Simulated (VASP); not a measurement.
# Y (Fm-3m) in VASP: further runs, part 2 of 2

VASP 6.6.1.

### Step 3. Single point, PBEsol

Input file INCAR:

```
ALGO = Normal
EDIFF = 1E-6
ENCUT = 520
GGA = PS
ISIF = 2
ISMEAR = 1
LASPH = True
LCHARG = False
LREAL = False
LWAVE = False
NBANDS = 30
NELM = 100
PREC = Accurate
SIGMA = 0.1
```

Input file KPOINTS:

```
k-points
0
Gamma
  5 5 5
```

Input file POSCAR:

```
Y
1.0
    4.9640570330      0.0000000000      0.0000000000
    0.0000000000      4.9640570330      0.0000000000
    0.0000000000      0.0000000000      4.9640570330
Y
4
Direct
    0.0000000000      0.0000000000      0.0000000000
    0.0000000000      0.5000000000      0.5000000000
    0.5000000000      0.0000000000      0.5000000000
    0.5000000000      0.5000000000      0.0000000000
```

Potentials or basis: VASP PAW PBE potentials, release 64 (Y_sv).

Run with:

```bash
$ cat potpaw_PBE.64/Y_sv/POTCAR > POTCAR
$ mpirun -np 1 vasp_std > vasp.out
```

OUTCAR:

```text
EDIFF = 1E-6
   ENCUT = 520
   GGA = PS
   ISIF = 2
   ISMEAR = 1
   LASPH = True
   LREAL = False
   NELM = 100
   PREC = Accurate

 ion  position               nearest neighbor table
   1  0.000  0.000  0.000-   2 3.51   3 3.51   4 3.51   2 3.51   3 3.51   2 3.51   4 3.51   2 3.51
                             3 3.51   4 3.51   3 3.51   4 3.51
   2  0.000  0.500  0.500-   1 3.51   3 3.51   4 3.51   1 3.51   4 3.51   1 3.51   3 3.51   1 3.51
                             3 3.51   4 3.51   4 3.51   3 3.51
   3  0.500  0.000  0.500-   1 3.51   2 3.51   4 3.51   1 3.51   4 3.51   2 3.51   4 3.51   4 3.51
                             1 3.51   2 3.51   1 3.51   2 3.51
   4  0.500  0.500  0.000-   1 3.51   2 3.51   3 3.51   2 3.51   3 3.51   1 3.51   3 3.51   3 3.51
                             1 3.51   2 3.51   2 3.51   1 3.51

  LATTYP: Found a simple cubic cell.
 ALAT       =     4.9640570330

  Lattice vectors:

 A1 = (   4.9640570330,   0.0000000000,   0.0000000000)
 A2 = (   0.0000000000,   4.9640570330,   0.0000000000)
 A3 = (   0.0000000000,   0.0000000000,   4.9640570330)

Analysis of symmetry for initial positions (statically):
=====================================================================
 Subroutine PRICEL returns following result:

  LATTYP: Found a face centered cubic cell.
 ALAT       =     4.9640570330

  Lattice vectors:

 A1 = (   2.4820285165,  -2.4820285165,   0.0000000000)
 A2 = (   2.4820285165,   0.0000000000,   2.4820285165)
 A3 = (   0.0000000000,  -2.4820285165,   2.4820285165)

   4 primitive cells build up your supercell.

 Routine SETGRP: Setting up the symmetry group for a
 simple cubic supercell.

 Subroutine GETGRP returns: Found 48 space group operations
 (whereof 48 operations were pure point group operations)
 out of a pool of 48 trial point group operations.

The static configuration has the point symmetry O_h .
[... 121 lines left out ...]
   ISMEAR =     1;   SIGMA  =   0.10  broadening in eV -4-tet -1-fermi 0-gaus
   EFERMI_NEDOS =   21; number of points for ismear=-14 and -15
   IALGO  =     38    algorithm
   IMIX   =      4    mixing-type and parameters
     AMIX     =   0.40;   BMIX     =  1.00
     AMIX_MAG =   1.60;   BMIX_MAG =  1.00
  volume/ion in A,a.u.               =      30.58       206.37
  Fermi-wavevector in a.u.,A,eV,Ry     =   1.164275  2.200161 18.443195  1.355537
  Thomas-Fermi vector in A             =   2.300815
   LORBIT       =      0    0 simple, 1 ext, 2 COOP (PROOUT), +10 PAW based schemes
   GGA     = PS    functional components
   LHFCALC =     F    Hartree Fock is set to
   AEXX    =    0.0000 exact exchange contribution
   IVDW    =     0    specifies the selected vdW correction
   LEPSILON=     F    determine dielectric tensor
   LRPA    =     F    only Hartree local field effects (RPA)
 non-spin polarized calculation
 Methfessel and Paxton  Order N= 1 SIGMA  =   0.10
  energy-cutoff  :      520.00
  volume of cell :      122.32
 maximum number of plane-waves:      3306
 NGX is ok and might be reduce to    40

 number of electron      43.9999999 magnetization

 Free energy of the ion-electron system (eV)
  ---------------------------------------------------
  ext. energy  EPLUGINS =         0.00000000
  ---------------------------------------------------
  free energy    TOTEN  =       -27.19348684 eV

  energy without entropy =      -27.18889492  energy(sigma->0) =      -27.19195620

 E-fermi :   3.2672     XC(G=0):  -9.8116

 val. band max:        3.2384760442   @ k =   0.4000   0.2000   0.2000
 cond. band min:       3.2962380582   @ k =   0.4000   0.4000   0.2000
 fundamental gap:      0.0577620141
 Fermi energy:         3.2672354762

 k-point     1 :       0.0000    0.0000    0.0000
  band No.  band energies     occupation
      1     -39.1358      2.00000
      2     -39.0211      2.00000
      3     -39.0211      2.00000
      4     -39.0211      2.00000
      5     -19.4594      2.00000
      6     -19.4594      2.00000
[... 319 lines left out ...]
     29       5.0598     -0.00000
     30       5.1796     -0.00000

------------------------ aborting loop because EDIFF is reached ----------------------------------------

  FORCE on cell =-STRESS in cart. coord.  units (eV):
  Direction    XX          YY          ZZ          XY          YZ          ZX
  --------------------------------------------------------------------------------------
  -------------------------------------------------------------------------------------
  Total       -0.1091305     -0.1091305     -0.1091305     -0.0000000     -0.0000000      0.0000000
  in kB       -1.4293761     -1.4293761     -1.4293761     -0.0000000     -0.0000000      0.0000000
  external PRESSURE =      -1.4293761 kB  Pullay stress =       0.0000000 kB

 VOLUME and BASIS-vectors are now :
 -----------------------------------------------------------------------------
  energy-cutoff  :      520.00
  volume of cell :      122.32
      direct lattice vectors                 reciprocal lattice vectors
     4.964057033  0.000000000  0.000000000     0.201448129  0.000000000  0.000000000
     0.000000000  4.964057033  0.000000000     0.000000000  0.201448129  0.000000000
     0.000000000  0.000000000  4.964057033     0.000000000  0.000000000  0.201448129

 POSITION                                       TOTAL-FORCE (eV/Angst)
 -----------------------------------------------------------------------------------
      0.00000      0.00000      0.00000         0.000000     -0.000000      0.000000
      0.00000      2.48203      2.48203        -0.000000      0.000000      0.000000
      2.48203      0.00000      2.48203         0.000000     -0.000000     -0.000000
      2.48203      2.48203      0.00000        -0.000000      0.000000     -0.000000
 -----------------------------------------------------------------------------------
    total drift:                               -0.000000     -0.000000     -0.000000

  FREE ENERGIE OF THE ION-ELECTRON SYSTEM (eV)
  ---------------------------------------------------
  free  energy   TOTEN  =       -27.1934868427 eV

  energy  without entropy=      -27.1888949249  energy(sigma->0) =      -27.19195620
```

It took 68 s on 1 thread of Intel Xeon 6975P-C (Granite Rapids), shared host; peak memory 0.24 GiB.

What came out:

* Free energy: -27.1935 eV
* Pressure: -0.1 GPa
* Band gap on the k mesh: zero (bands 22 and 23 overlap by 1.49 eV)

Caveat: the PAW data sets were made with another functional, which shifts forces and pressure a little.

The gap in the log of VASP goes by the Fermi energy; the results here count the filled bands.